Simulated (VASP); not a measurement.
Write the native input for VASP 6.6.1 that does the following.

```yaml
Task: relaxation of cell and atoms
Functional: BLYP
Potentials_or_basis: VASP PAW PBE potentials, release 64 (Cr_pv)
Cutoff: 600 eV
k_mesh: 13 × 13 × 13
Occupations: fermi-dirac, width 0.1 eV
Spin: no spin polarisation
Dipole_correction: no
Further_INCAR_settings: ALGO = Normal; EDIFF = 1e-07; IBRION = 2; EDIFFG = -0.01; NSW = 80; ISIF = 3
```

The structure of Cr lies in POSCAR:

```
Cr
1.0
    2.3484326893      0.0000000000      0.0000000000
    0.0000000000      2.3484326893      0.0000000000
    0.0000000000      0.0000000000      2.3484326893
Cr
1
Direct
    0.0000000000      0.0000000000      0.0000000000
```

These files were run (other wordings do the same):

INCAR

```
PREC     = Accurate       # precision mode
ENCUT    = 600            # plane-wave cutoff, eV
EDIFF    = 1E-7           # SCF threshold, eV
ISMEAR   = -1             # smearing method
SIGMA    = 0.1            # smearing width, eV
LREAL    = False          # projectors in reciprocal space
LASPH    = True           # aspherical terms in the spheres
NELM     = 60             # most SCF steps
ALGO     = Normal         # electronic algorithm
ISIF     = 3              # what is computed and relaxed
LWAVE    = False          # write WAVECAR
LCHARG   = False          # write CHGCAR
GGA      = B5             # functional
ALDAX    = 1.0          
AGGAX    = 1.0          
AGGAC    = 1.0          
ALDAC    = 0.0          
IBRION   = 2              # ionic algorithm
NSW      = 80             # ionic steps
EDIFFG   = -0.01          # ionic threshold
```

KPOINTS

```
Automatic mesh
0
Gamma
  13 13 13
```

Potentials or basis: VASP PAW PBE potentials, release 64 (Cr_pv).

Launch:

```sh
$ cat potpaw_PBE.64/Cr_pv/POTCAR > POTCAR
$ mpirun -np 1 vasp_std > vasp.out
```

It gave:

| Item | Value |
| --- | --- |
| Relaxed volume | 13.27 Å³/atom |
| Relaxed cell | a = 2.368 Å, b = 2.368 Å, c = 2.368 Å, α = 90.00°, β = 90.00°, γ = 90.00° |
| Space group after relaxing (to 0.05 Å) | Pm-3m (No. 221) |
| Energy gained by relaxing | 4.2 meV/atom |
| Ionic steps | 3 |
| Pressure after relaxing | -0.1 GPa |
| Band gap on the k mesh | zero (band 6 reaches 10.64 eV, above the bottom of band 7 at 9.22 eV) |

Caveat: the PAW data sets were made with another functional, which shifts forces and pressure a little; the run has no spin polarisation.

It took 18 s on 1 thread of Intel(R) Xeon(R) 6975P-C (Granite Rapids), with other jobs on the host, peak memory 0.13 GiB.
